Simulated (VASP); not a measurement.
Here is a VASP 6.6.1 calculation.

INCAR

```
SYSTEM = BN
PREC = Accurate
ENCUT = 600
EDIFF = 1E-6
ISMEAR = 0
SIGMA = 0.05
LREAL = .False.
LASPH = .True.
NELM = 120
ALGO = Normal
ISIF = 2
LWAVE = .False.
LCHARG = .False.
GGA = CA
NBANDS = 11
GGA_COMPAT = .False.
```

Contents of KPOINTS:

```
regular mesh
0
Gamma
  12 12 12
  0 0 0
```

Contents of POSCAR:

```
BN
1.0
   -0.1789997772      1.9152976156      1.7899977716
    1.7899977716     -0.1789997772      1.7899977716
    1.6109979944      1.7362978385      0.0000000000
B N
1 1
Direct
    0.0000000000      0.0000000000      0.0000000000
    0.7500000000      0.7500000000      0.7500000000
```

Potentials or basis: VASP PAW LDA potentials, release 64 (B, N).

Launch:

```bash
$ cat potpaw_LDA.64/B/POTCAR potpaw_LDA.64/N/POTCAR > POTCAR
$ mpirun -np 1 vasp_std > vasp.out
```

(1) Estimate the largest force.

(2) What does it give for the band gap on the k mesh?

(3) Estimate the pressure.

## Answers

(1) 0.069 eV/Å.

(2) 2.17 eV (least direct gap 5.16 eV).

(3) -7.4 GPa.

Caveat: the cell differs from its parent crystal (engineering shear strain xz -0.2000, normal strain along z +0.0700); the stress differs along the axes, from -29 to 11 GPa.

Run time: the LDA single point behind this (2 atoms in its input) took 30 s (wall time) on one MPI rank of Intel Xeon Platinum 8375C (Ice Lake). The host was shared with other jobs.
